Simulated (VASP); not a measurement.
Crystal: LiAs5.

```
Li As
1.0
     5.35220    0.00000    0.00000
    -2.67610    4.63514    0.00000
     0.00000    0.00000    6.31601
Li As
2 10
Direct
  0.00000 0.00000 0.00000
  0.00000 0.00000 0.50000
  0.27462 0.00000 0.25000
  0.00000 0.27462 0.25000
  0.72538 0.72538 0.25000
  0.72538 0.00000 0.75000
  0.00000 0.72538 0.75000
  0.27462 0.27462 0.75000
  0.33333 0.66667 0.00000
  0.66667 0.33333 0.50000
  0.66667 0.33333 0.00000
  0.33333 0.66667 0.50000
```

The cell was generated, and may not be a known phase.

- Program: VASP 6.6.1
- Task: relaxation of cell and atoms
- Functional: PBE
- Potentials or basis: VASP PAW PBE potentials, release 64 (Li_sv, As)
- Cutoff: 600 eV
- k mesh: 6 × 6 × 4
- Occupations: gaussian, width 0.1 eV
- Spin: no spin polarisation

At the start: pressure 58.9 GPa; volume 13.06 Å³/atom.

Task: How do energy, volume and symmetry change on relaxing?

Result: Over 14 steps the energy falls by 972.7 meV/atom and the volume is 19.76 Å³/atom (+51.3 %); space group P6_3/mcm (No. 193, to 0.1 Å) before and after.

The path:
| step | energy change (eV) | largest force (eV/Å) | pressure (GPa) | volume (Å³) |
| --- | --- | --- | --- | --- |
| 1 | 0.0000 | 2.6425 | 58.85 | 156.69 |
| 2 | -8.3185 | 0.7290 | -9.95 | 292.55 |
| 3 | -10.4755 | 0.8881 | -0.44 | 231.37 |
| 4 | -10.4768 | 0.8793 | -0.91 | 233.06 |
| 5 | -10.7655 | 0.7701 | -0.46 | 231.49 |
| 6 | -11.3846 | 0.3720 | 1.80 | 226.41 |
| 7 | -10.1164 | 1.1010 | 12.26 | 214.52 |
| 8 | -11.4920 | 0.1772 | 3.00 | 224.47 |
| 9 | -11.5023 | 0.0460 | 3.83 | 223.28 |
| 10 | -11.6499 | 0.0230 | 1.41 | 232.28 |
| 11 | -11.6596 | 0.0415 | 0.63 | 235.61 |
| 12 | -11.6597 | 0.0399 | 0.68 | 235.36 |
| 13 | -11.6709 | 0.0020 | 0.21 | 236.50 |
| 14 | -11.6723 | 0.0251 | -0.04 | 237.13 |

Final structure:
```
Li As
1.0
     6.45448    0.00000    0.00000
    -3.22724    5.58975    0.00000
     0.00000    0.00000    6.57260
Li As
2 10
Direct
  0.00000 0.00000 0.00000
  0.00000 0.00000 0.50000
  0.33643 0.00000 0.25000
  0.00000 0.33643 0.25000
  0.66357 0.66357 0.25000
  0.66357 0.00000 0.75000
  0.00000 0.66357 0.75000
  0.33643 0.33643 0.75000
  0.33333 0.66667 0.00000
  0.66667 0.33333 0.50000
  0.66667 0.33333 0.00000
  0.33333 0.66667 0.50000
```

Caveat: the cutoff is under 1.25 times the usual one of these potentials, so pressure, stress and relaxed cells hold a basis-set (Pulay) error; the volume moved by over 15 % at a fixed basis, so the end points are rough.

Cost: the PBE cell relaxation behind this (12 atoms in its input) took 57 min of wall time on one MPI rank of virtual AMD Turin. Launch command: `mpirun -np 1 vasp_std > vasp.out`. The host was shared with other jobs.
